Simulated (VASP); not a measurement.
# Nb (Im-3m) in VASP: further runs

Runs on Nb. Level: PBE+D3(BJ). Tasks: single point, relaxation of cell and atoms.

Everything below comes from runs of VASP 6.6.1. Logs are shortened: lines on timing, memory, paths and dates and some standing lists are left out, and cuts for length are marked.

### Step 1. The cell of the first run

The structure is cubic, space group Im-3m (No. 229). Conventional cell: a = 3.267 Å, b = 3.267 Å, c = 3.267 Å, α = 90.00°, β = 90.00°, γ = 90.00°. Within 3.7 Å of Nb (site symmetry m-3m) lie 14 Nb at 2.83 to 3.27 Å.

### Step 2. Single point, PBE+D3(BJ)

Input file INCAR:

```
SYSTEM = Nb
ALGO = Normal ; EDIFF = 1E-6
ENCUT = 500 ; GGA = PE
GGA_COMPAT = .FALSE. ; ISIF = 2
ISMEAR = 0 ; IVDW = 12
LASPH = .TRUE. ; LCHARG = .FALSE.
LREAL = .FALSE. ; LWAVE = .FALSE.
NBANDS = 12 ; NELM = 120
PREC = Accurate ; SIGMA = 0.1
```

Input file KPOINTS:

```
k-points
0
G
  18 18 18
  0 0 0
```

Input file POSCAR:

```
Nb
1.0
   -1.6333448970      1.6333448970      1.6333448970
    1.6333448970     -1.6333448970      1.6333448970
    1.6333448970      1.6333448970     -1.6333448970
Nb
1
Direct
    0.0000000000      0.0000000000      0.0000000000
```

Potentials or basis: VASP PAW PBE potentials, release 64 (Nb_sv).

The run is started by

```sh
$ cat potpaw_PBE.64/Nb_sv/POTCAR > POTCAR
$ mpirun -np 1 vasp_std > vasp.out
```

OUTCAR:

```text
SYSTEM = Nb
   EDIFF = 1E-6
   ENCUT = 500
   GGA = PE
   ISIF = 2
   ISMEAR = 0
   IVDW = 12
   LASPH = .TRUE.
   LREAL = .FALSE.
   NELM = 120
   PREC = Accurate
 IVDW          = 12

 ion  position               nearest neighbor table
   1  0.000  0.000  0.000-

  LATTYP: Found a body centered cubic cell.
 ALAT       =     3.2666897940

  Lattice vectors:

 A1 = (  -1.6333448970,   1.6333448970,   1.6333448970)
 A2 = (   1.6333448970,  -1.6333448970,   1.6333448970)
 A3 = (   1.6333448970,   1.6333448970,  -1.6333448970)

Analysis of symmetry for initial positions (statically):
=====================================================================
 Subroutine PRICEL returns:
 Original cell was already a primitive cell.

 Routine SETGRP: Setting up the symmetry group for a
 body centered cubic supercell.

 Subroutine GETGRP returns: Found 48 space group operations
 (whereof 48 operations were pure point group operations)
 out of a pool of 48 trial point group operations.

The static configuration has the point symmetry O_h .

Analysis of symmetry for dynamics (positions and initial velocities):
=====================================================================
 Subroutine PRICEL returns:
 Original cell was already a primitive cell.

 Routine SETGRP: Setting up the symmetry group for a
 body centered cubic supercell.

 Subroutine GETGRP returns: Found 48 space group operations
 (whereof 48 operations were pure point group operations)
 out of a pool of 48 trial point group operations.

The dynamic configuration has the point symmetry O_h .

 Subroutine INISYM returns: Found 48 space group operations
 (whereof 48 operations are pure point group operations),
 and found     1 'primitive' translations

----------------------------------------------------------------------------------------

                                     Primitive cell

  volume of cell :      17.4299

  direct lattice vectors                    reciprocal lattice vectors
    -1.633344897  1.633344897  1.633344897     0.000000000  0.306120282  0.306120282
     1.633344897 -1.633344897  1.633344897     0.306120282  0.000000000  0.306120282
     1.633344897  1.633344897 -1.633344897     0.306120282  0.306120282  0.000000000

  length of vectors
     2.829036348  2.829036348  2.829036348     0.432919454  0.432919454  0.432919454

  position of ions in fractional coordinates (direct lattice)
     0.000000000  0.000000000  0.000000000

[... 82 lines left out ...]
   ISYM   =      2    0-nonsym 1-usesym 2-fastsym
   POTIM  = 0.5000    time-step for ionic-motion
   TEBEG  =    0.0;   TEEND  =   0.0 temperature during run
   PSTRESS=    0.0 pullay stress
   NELECT =      13.0000    total number of electrons
   NUPDOWN=      -1.0000    fix difference up-down
   EMIN   =  10.00;   EMAX   =-10.00  energy-range for DOS
   EFERMI =   0.00;   METHOD = LEGACY
   ISMEAR =     0;   SIGMA  =   0.10  broadening in eV -4-tet -1-fermi 0-gaus
   EFERMI_NEDOS =   21; number of points for ismear=-14 and -15
   IALGO  =     38    algorithm
   IMIX   =      4    mixing-type and parameters
     AMIX     =   0.40;   BMIX     =  1.00
     AMIX_MAG =   1.60;   BMIX_MAG =  1.00
  volume/ion in A,a.u.               =      17.43       117.62
  Fermi-wavevector in a.u.,A,eV,Ry     =   1.484652  2.805586 29.989854  2.204192
  Thomas-Fermi vector in A             =   2.598162
   LORBIT       =      0    0 simple, 1 ext, 2 COOP (PROOUT), +10 PAW based schemes
   GGA     = PE    functional components
   LHFCALC =     F    Hartree Fock is set to
   AEXX    =    0.0000 exact exchange contribution
   IVDW    =    12    specifies the selected vdW correction
   LEPSILON=     F    determine dielectric tensor
   LRPA    =     F    only Hartree local field effects (RPA)
 non-spin polarized calculation
 Gauss-broadening in eV      SIGMA  =   0.10
  energy-cutoff  :      500.00
  volume of cell :       17.43
 maximum number of plane-waves:       466
 NGX is ok and might be reduce to    24

 number of electron      13.0000001 magnetization

 Free energy of the ion-electron system (eV)
  ---------------------------------------------------
  ext. energy  EPLUGINS =         0.00000000
  ---------------------------------------------------
  free energy    TOTEN  =       -10.20452478 eV

  energy without entropy =      -10.19670031  energy(sigma->0) =      -10.20061254

 E-fermi :  11.6334     XC(G=0): -12.6710

 val. band max:       11.6227338243   @ k =  -0.2222   0.3333   0.1111
 cond. band min:      11.6367338487   @ k =   0.3333   0.1667   0.1667
 fundamental gap:      0.0140000244
 Fermi energy:        11.6333846206

 k-point     1 :       0.0000    0.0000    0.0000
  band No.  band energies     occupation
      1     -42.6859      2.00000
      2     -17.9086      2.00000
      3     -17.9086      2.00000
      4     -17.9086      2.00000
      5       5.6413      2.00000
      6      11.9994      0.00000
      7      11.9994      0.00000
      8      11.9994      0.00000
      9      15.0192      0.00000
     10      15.0192      0.00000
     11      25.9538      0.00000
     12      25.9538      0.00000
[... 331 lines left out ...]
 k-point    24 :       0.3889    0.1111    0.0000
  band No.  band energies     occupation
      1     -42.4059      2.00000
      2     -19.3172      2.00000
      3     -18.4235      2.00000
      4     -17.9889      2.00000
      5       8.1900      2.00000
      6      10.0297      2.00000
      7      12.8548      0.00000
      8      14.9161      0.00000
      9      16.0575      0.00000
     10      18.6555      0.00000
     11      23.9238      0.00000
     12      24.4910      0.00000

 [... further k-points ...]

------------------------ aborting loop because EDIFF is reached ----------------------------------------

 Edisp (eV)   -0.76145

 E8    (eV) :    -0.3700

  FORCE on cell =-STRESS in cart. coord.  units (eV):
  Direction    XX          YY          ZZ          XY          YZ          ZX
  --------------------------------------------------------------------------------------
  -------------------------------------------------------------------------------------
  Total      -0.04183    -0.04183    -0.04183     0.00000     0.00000    -0.00000
  in kB      -3.84513    -3.84513    -3.84513     0.00000     0.00000    -0.00000
  external pressure =       -3.85 kB  Pullay stress =        0.00 kB

 VOLUME and BASIS-vectors are now :
 -----------------------------------------------------------------------------
  energy-cutoff  :      500.00
  volume of cell :       17.43
      direct lattice vectors                 reciprocal lattice vectors
    -1.633344897  1.633344897  1.633344897     0.000000000  0.306120282  0.306120282
     1.633344897 -1.633344897  1.633344897     0.306120282  0.000000000  0.306120282
     1.633344897  1.633344897 -1.633344897     0.306120282  0.306120282  0.000000000

 POSITION                                       TOTAL-FORCE (eV/Angst)
 -----------------------------------------------------------------------------------
      0.00000      0.00000      0.00000         0.000000      0.000000     -0.000000
 -----------------------------------------------------------------------------------
    total drift:                                0.000000      0.000000     -0.000000

  FREE ENERGIE OF THE ION-ELECTRON SYSTEM (eV)
  ---------------------------------------------------
  free  energy   TOTEN  =       -10.9659704383 eV

  energy  without entropy=      -10.9581459721  energy(sigma->0) =      -10.96205821
```

Wall time 26 s (1 thread of Intel Xeon 8481C, shared host); peak memory 0.17 GiB.

What came out:

```
Free energy                : -10.9660 eV
Pressure                   : -0.4 GPa
Band gap on the k mesh     : zero (an odd number of electrons rules out a gap without spin polarisation)
Dispersion energy per atom : -0.761 eV
```

Levels at points of the mesh, in eV from the Fermi level:
```tsv
k point	band 4	band 5	band 6	band 7	band 8	band 9
(0.00, 0.00, 0.00)	-29.54	-5.99	0.37	0.37	0.37	3.39
(0.50, 0.00, 0.00)	-29.56	-3.85	-1.75	2.46	3.44	4.15
(0.50, 0.50, 0.50)	-30.56	-3.90	-3.90	5.84	5.84	5.84
```

(Part 1 of 2 ends here.)

The gap in the log of VASP goes by the Fermi energy; the results here count the filled bands.